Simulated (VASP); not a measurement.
# Mg3TiN3 (P4mm) in VASP: single point with PBE

Aim: the single point of Mg3TiN3 with PBE.

Program: VASP 6.6.1. These are calculated values, not measurements. Logs are shortened: lines on timing, memory, paths and dates and some standing lists are left out, and cuts for length are marked.

### 1 The cell of the first run

Symmetry: P4mm, No. 99, tetragonal system. Conventional cell: a = 4.086 Å, b = 4.086 Å, c = 5.308 Å, α = 90.00°, β = 90.00°, γ = 90.00°. Mg (site symmetry 4mm) has 5 N at 2.10 to 2.15 Å and 4 Ti at 2.90 Å within 2.9 Å. Mg (site symmetry 2mm) has 3 N at 2.11 to 2.13 Å and 4 Mg at 2.89 Å within 2.9 Å. Ti (site symmetry 4mm) has 4 N at 2.06 Å within 2.7 Å. Within 2.7 Å of N (site symmetry 2mm) lie 2 Ti at 2.06 Å and 3 Mg at 2.10 to 2.13 Å. Within 2.8 Å of N (site symmetry 4mm) lie 5 Mg at 2.11 to 2.15 Å.

The cell was generated, and may not be a known phase.

### 2 Single point, PBE, collinear spin

INCAR

```
ALGO     = Normal         # electronic algorithm
EDIFF    = 1E-6           # SCF threshold, eV
ENCUT    = 600            # plane-wave cutoff, eV
GGA      = PE             # functional
GGA_COMPAT= F            
ISIF     = 2              # what is computed and relaxed
ISMEAR   = 0              # smearing method
ISPIN    = 2              # spin polarisation
LASPH    = T              # aspherical terms in the spheres
LCHARG   = F              # write CHGCAR
LMAXMIX  = 4              # l up to which the mixer works
LORBIT   = 11             # projections on sites
LREAL    = F              # projectors in reciprocal space
LWAVE    = F              # write WAVECAR
MAGMOM   = 0 0 0 1 0 0 0  # initial moments
NBANDS   = 30             # bands
NELM     = 200            # most SCF steps
PREC     = Accurate       # precision mode
SIGMA    = 0.15           # smearing width, eV
```

KPOINTS

```
k-points
0
Gamma
  3 3 2
```

POSCAR

```
Mg3TiN3
1.0
    4.0863007029      0.0000000000      0.0000000000
    0.0000000000      4.0863007029      0.0000000000
    0.0000000000      0.0000000000      5.3077113760
Mg Ti N
3 1 3
Direct
    0.5000000000      0.5000000000      0.8648247212
    0.5000000000      0.0000000000      0.3606874972
    0.0000000000      0.5000000000      0.3606874972
    0.0000000000      0.0000000000     -0.0897851528
    0.5000000000      0.0000000000     -0.0401847218
    0.0000000000      0.5000000000     -0.0401847218
    0.5000000000      0.5000000000      0.4597559608
```

Potentials or basis: VASP PAW PBE potentials, release 64 (Mg, Ti_sv, N).

Started as:

```
$ cat potpaw_PBE.64/Mg/POTCAR potpaw_PBE.64/Ti_sv/POTCAR potpaw_PBE.64/N/POTCAR > POTCAR
$ mpirun -np 1 vasp_std > vasp.out
```

OUTCAR:

```text
EDIFF = 1E-6
   ENCUT = 600
   GGA = PE
   ISIF = 2
   ISMEAR = 0
   ISPIN = 2
   LASPH = T
   LORBIT = 11
   LREAL = F
   NELM = 200
   PREC = Accurate

 ion  position               nearest neighbor table
   1  0.500  0.500  0.865-   5 2.10   6 2.10   5 2.10   6 2.10   7 2.15   4 2.90   4 2.90   4 2.90
                             4 2.90   3 3.33   2 3.33   2 3.33   3 3.33   2 3.37   2 3.37   3 3.37
   2  0.500  0.000  0.361-   7 2.11   7 2.11   5 2.13   3 2.89   3 2.89   3 2.89   3 2.89   4 3.15
                             4 3.15   1 3.33   1 3.33   1 3.37   1 3.37
   3  0.000  0.500  0.361-   7 2.11   7 2.11   6 2.13   2 2.89   2 2.89   2 2.89   2 2.89   4 3.15
                             4 3.15   1 3.33   1 3.33   1 3.37   1 3.37
   4  0.000  0.000  0.910-   5 2.06   6 2.06   6 2.06   5 2.06   1 2.90   1 2.90   1 2.90   1 2.90
                             2 3.15   2 3.15   3 3.15   3 3.15
   5  0.500  0.000  0.960-   4 2.06   4 2.06   1 2.10   1 2.10   2 2.13
   6  0.000  0.500  0.960-   4 2.06   4 2.06   1 2.10   1 2.10   3 2.13
   7  0.500  0.500  0.460-   2 2.11   3 2.11   2 2.11   3 2.11   1 2.15

  LATTYP: Found a simple tetragonal cell.
 ALAT       =     4.0863007029
 C/A-ratio  =     1.2989037670

  Lattice vectors:

 A1 = (   4.0863007029,   0.0000000000,   0.0000000000)
 A2 = (   0.0000000000,   4.0863007029,   0.0000000000)
 A3 = (   0.0000000000,   0.0000000000,   5.3077113760)

Analysis of symmetry for initial positions (statically):
=====================================================================
 Subroutine PRICEL returns:
 Original cell was already a primitive cell.

 Routine SETGRP: Setting up the symmetry group for a
 simple tetragonal supercell.

 Subroutine GETGRP returns: Found  8 space group operations
 (whereof  8 operations were pure point group operations)
 out of a pool of 16 trial point group operations.

The static configuration has the point symmetry C_4v.

Analysis of symmetry for dynamics (positions and initial velocities):
=====================================================================
 Subroutine PRICEL returns:
 Original cell was already a primitive cell.

 Routine SETGRP: Setting up the symmetry group for a
 simple tetragonal supercell.

 Subroutine GETGRP returns: Found  8 space group operations
 (whereof  8 operations were pure point group operations)
 out of a pool of 16 trial point group operations.

The dynamic configuration has the point symmetry C_4v.

Analysis of structural, dynamic, and magnetic symmetry:
=====================================================================
 Subroutine PRICEL returns:
 Original cell was already a primitive cell.

 Routine SETGRP: Setting up the symmetry group for a
 simple tetragonal supercell.

 Subroutine GETGRP returns: Found  8 space group operations
 (whereof  8 operations were pure point group operations)
 out of a pool of 16 trial point group operations.

The overall configuration has the point symmetry C_4v.

 Subroutine INISYM returns: Found  8 space group operations
 (whereof  8 operations are pure point group operations),
 and found     1 'primitive' translations

----------------------------------------------------------------------------------------

                                     Primitive cell

  volume of cell :      88.6274

  direct lattice vectors                    reciprocal lattice vectors
     4.086300703  0.000000000  0.000000000     0.244720120  0.000000000  0.000000000
     0.000000000  4.086300703  0.000000000     0.000000000  0.244720120  0.000000000
     0.000000000  0.000000000  5.307711376     0.000000000  0.000000000  0.188405120

  length of vectors
     4.086300703  4.086300703  5.307711376     0.244720120  0.244720120  0.188405120

  position of ions in fractional coordinates (direct lattice)
     0.500000000  0.500000000  0.864824721
     0.500000000  0.000000000  0.360687497
     0.000000000  0.500000000  0.360687497
     0.000000000  0.000000000  0.910214847
     0.500000000  0.000000000  0.959815278
     0.000000000  0.500000000  0.959815278
     0.500000000  0.500000000  0.459755961

  ion indices of the primitive-cell ions
[... 44 lines left out ...]
   number of dos      NEDOS =    301   number of ions     NIONS =      7
   total plane-waves  NPLWV =  54432
   dimension x,y,z NGX =    36 NGY =   36 NGZ =   42
   dimension x,y,z NGXF=    72 NGYF=   72 NGZF=   84
   ions per type =               3   1   3
   NGX,Y,Z   is equivalent  to a cutoff of  14.65, 14.65, 13.16 a.u.
   NGXF,Y,Z  is equivalent  to a cutoff of  29.29, 29.29, 26.31 a.u.
 SYSTEM =  unknown system
   PREC   = accura    normal or accurate (medium, high low for compatibility)
   ISTART =      0    job   : 0-new  1-cont  2-samecut
   ICHARG =      2    charge: 1-file 2-atom 10-const
   ISPIN  =      2    spin polarized calculation?
   LNONCOLLINEAR =      F non collinear calculations
   LSORBIT =      F    spin-orbit coupling
   LASPH  =      T    aspherical Exc in radial PAW
   ENCUT  =  600.0 eV  44.10 Ry    6.64 a.u.   8.16  8.16 10.60*2*pi/ulx,y,z
   NELM   =    200;   NELMIN=  2; NELMDL= -5     # of ELM steps
   EDIFF  = 0.1E-05   stopping-criterion for ELM
   LREAL  =      F    real-space projection
   EDIFFG = 0.1E-04   stopping-criterion for IOM
   NSW    =      0    number of steps for IOM
   IBRION =     -1    ionic relax: 0-MD 1-quasi-New 2-CG
   NFREE  =      0    steps in history (QN), initial steepest desc. (CG)
   ISIF   =      2    stress and relaxation
   ISYM   =      2    0-nonsym 1-usesym 2-fastsym
   POTIM  = 0.5000    time-step for ionic-motion
   TEBEG  =    0.0;   TEEND  =   0.0 temperature during run
   PSTRESS=    0.0 pullay stress
   NELECT =      33.0000    total number of electrons
   NUPDOWN=      -1.0000    fix difference up-down
   EMIN   =  10.00;   EMAX   =-10.00  energy-range for DOS
   EFERMI =   0.00;   METHOD = LEGACY
   ISMEAR =     0;   SIGMA  =   0.15  broadening in eV -4-tet -1-fermi 0-gaus
   EFERMI_NEDOS =   21; number of points for ismear=-14 and -15
   IALGO  =     38    algorithm
   IMIX   =      4    mixing-type and parameters
     AMIX     =   0.40;   BMIX     =  1.00
     AMIX_MAG =   1.60;   BMIX_MAG =  1.00
  volume/ion in A,a.u.               =      12.66        85.44
  Fermi-wavevector in a.u.,A,eV,Ry     =   1.177760  2.225644 18.872897  1.387119
  Thomas-Fermi vector in A             =   2.314101
   LORBIT       =     11    0 simple, 1 ext, 2 COOP (PROOUT), +10 PAW based schemes
   GGA     = PE    functional components
   LHFCALC =     F    Hartree Fock is set to
   AEXX    =    0.0000 exact exchange contribution
   IVDW    =     0    specifies the selected vdW correction
   LEPSILON=     F    determine dielectric tensor
   LRPA    =     F    only Hartree local field effects (RPA)
 spin polarized calculation
 Gauss-broadening in eV      SIGMA  =   0.15
  energy-cutoff  :      600.00
  volume of cell :       88.63
 maximum number of plane-waves:      2970
 NGX is ok and might be reduce to    36

 number of electron      33.0000002 magnetization       0.3836626

 Free energy of the ion-electron system (eV)
  ---------------------------------------------------
  ext. energy  EPLUGINS =         0.00000000
  ---------------------------------------------------
  free energy    TOTEN  =       -41.87996575 eV

  energy without entropy =      -41.86028446  energy(sigma->0) =      -41.87012511

 E-fermi :   4.3826     XC(G=0): -10.3159

 val. band max:        4.2773329814   @ k =   0.3333   0.0000   0.0000
 cond. band min:       4.4335359027   @ k =   0.0000   0.0000   0.5000
 fundamental gap:      0.1562029213
 Fermi energy:         4.3826208548

 spin component 1

 k-point     1 :       0.0000    0.0000    0.0000
  band No.  band energies     occupation
      1     -52.7716      1.00000
      2     -29.1843      1.00000
      3     -28.9405      1.00000
      4     -28.9405      1.00000
      5      -9.7292      1.00000
      6      -8.1640      1.00000
[... 175 lines left out ...]
     27      11.7602      0.00000
     28      13.4009      0.00000
 Fermi energy:         4.3826208548

 spin component 2

 k-point     1 :       0.0000    0.0000    0.0000
  band No.  band energies     occupation
      1     -52.6647      1.00000
      2     -29.0203      1.00000
      3     -28.8611      1.00000
      4     -28.8611      1.00000
      5      -9.7231      1.00000
      6      -8.1701      1.00000
[... 175 lines left out ...]
     27      11.8248      0.00000
     28      13.5906      0.00000
 [bands above 28 left out]

------------------------ aborting loop because EDIFF is reached ----------------------------------------

  FORCE on cell =-STRESS in cart. coord.  units (eV):
  Direction    XX          YY          ZZ          XY          YZ          ZX
  --------------------------------------------------------------------------------------
  -------------------------------------------------------------------------------------
  Total       -0.1891928     -0.1891928     -0.3025229      0.0000000      0.0000000      0.0000000
  in kB       -3.4201666     -3.4201666     -5.4689114      0.0000000      0.0000000      0.0000000
  external PRESSURE =      -4.1030815 kB  Pullay stress =       0.0000000 kB

 VOLUME and BASIS-vectors are now :
 -----------------------------------------------------------------------------
  energy-cutoff  :      600.00
  volume of cell :       88.63
      direct lattice vectors                 reciprocal lattice vectors
     4.086300703  0.000000000  0.000000000     0.244720120  0.000000000  0.000000000
     0.000000000  4.086300703  0.000000000     0.000000000  0.244720120  0.000000000
     0.000000000  0.000000000  5.307711376     0.000000000  0.000000000  0.188405120

 POSITION                                       TOTAL-FORCE (eV/Angst)
 -----------------------------------------------------------------------------------
      2.04315      2.04315      4.59024         0.000000     -0.000000      0.003965
      2.04315      0.00000      1.91443         0.000000     -0.000000     -0.027375
      0.00000      2.04315      1.91443         0.000000     -0.000000     -0.027375
      0.00000      0.00000      4.83116         0.000000      0.000000      0.039464
      2.04315      0.00000      5.09442         0.000000     -0.000000      0.009682
      0.00000      2.04315      5.09442         0.000000     -0.000000      0.009682
      2.04315      2.04315      2.44025         0.000000      0.000000     -0.008043
 -----------------------------------------------------------------------------------
    total drift:                                0.000000      0.000000     -0.000987

  FREE ENERGIE OF THE ION-ELECTRON SYSTEM (eV)
  ---------------------------------------------------
  free  energy   TOTEN  =       -41.8799657483 eV

  energy  without entropy=      -41.8602844639  energy(sigma->0) =      -41.87012511

 total charge

# of ion       s       p       d       tot
------------------------------------------
    1        0.167   0.201   0.082   0.450
    2        0.179   0.174   0.051   0.404
    3        0.179   0.174   0.051   0.404
    4        2.196   6.195   1.842  10.232
    5        1.253   2.455   0.000   3.708
    6        1.253   2.455   0.000   3.708
    7        1.240   2.411   0.000   3.651
--------------------------------------------------
tot          6.467  14.066   2.025  22.558

 magnetization (x)

# of ion       s       p       d       tot
------------------------------------------
    1       -0.000  -0.000  -0.000  -0.000
    2        0.002   0.007   0.002   0.011
    3        0.002   0.007   0.002   0.011
    4        0.004   0.005   0.106   0.115
    5       -0.000  -0.009   0.000  -0.010
    6       -0.000  -0.009   0.000  -0.010
    7        0.004   0.052   0.000   0.056
--------------------------------------------------
tot          0.011   0.052   0.110   0.173
```

Wall time 80 s (1 thread of Intel Xeon 8481C, shared host); peak memory 0.28 GiB.

What came out:

```
Free energy                                           : -41.8800 eV
Pressure                                              : -0.4 GPa
Largest force                                         : 0.039 eV/Å
Net moment                                            : 0.38 μB per cell
Site moments                                          : Mg -0.00, +0.01 (each value once); Ti +0.12; N -0.01, +0.06 (each value once) μB
Valence electrons inside the program's atomic spheres : Mg 0.45, 0.40 (each value once); Ti 10.23; N 3.71, 3.65 (each value once)
```

Forces on the atoms (eV/Å):
```
Mg   0.000  0.000  0.004
Mg   0.000  0.000 -0.027
Mg   0.000  0.000 -0.027
Ti   0.000  0.000  0.039
N    0.000  0.000  0.010
N    0.000  0.000  0.010
N    0.000  0.000 -0.008
```

Levels at points of the mesh, in eV from the Fermi level:
Spin up:
```csv
k point,band 14,band 15,band 16,band 17,band 18,band 19,band 20,band 21
"(0.00, 0.00, 0.00)",-1.35,-0.30,-0.25,-0.25,0.91,1.32,1.32,2.83
"(0.00, 0.00, 0.50)",-1.51,-0.26,-0.26,0.05,0.92,1.08,1.43,1.43
```
Spin down:
| k point | band 14 | band 15 | band 16 | band 17 | band 18 | band 19 |
| --- | --- | --- | --- | --- | --- | --- |
| (0.00, 0.00, 0.00) | -1.36 | -0.25 | -0.24 | -0.24 | 0.97 | 1.40 |
| (0.00, 0.00, 0.50) | -1.52 | -0.25 | -0.25 | 0.29 | 0.99 | 1.40 |

Caveat: the k points lie up to 0.59 Å⁻¹ apart; a moment this small can come from the mesh or the smearing.
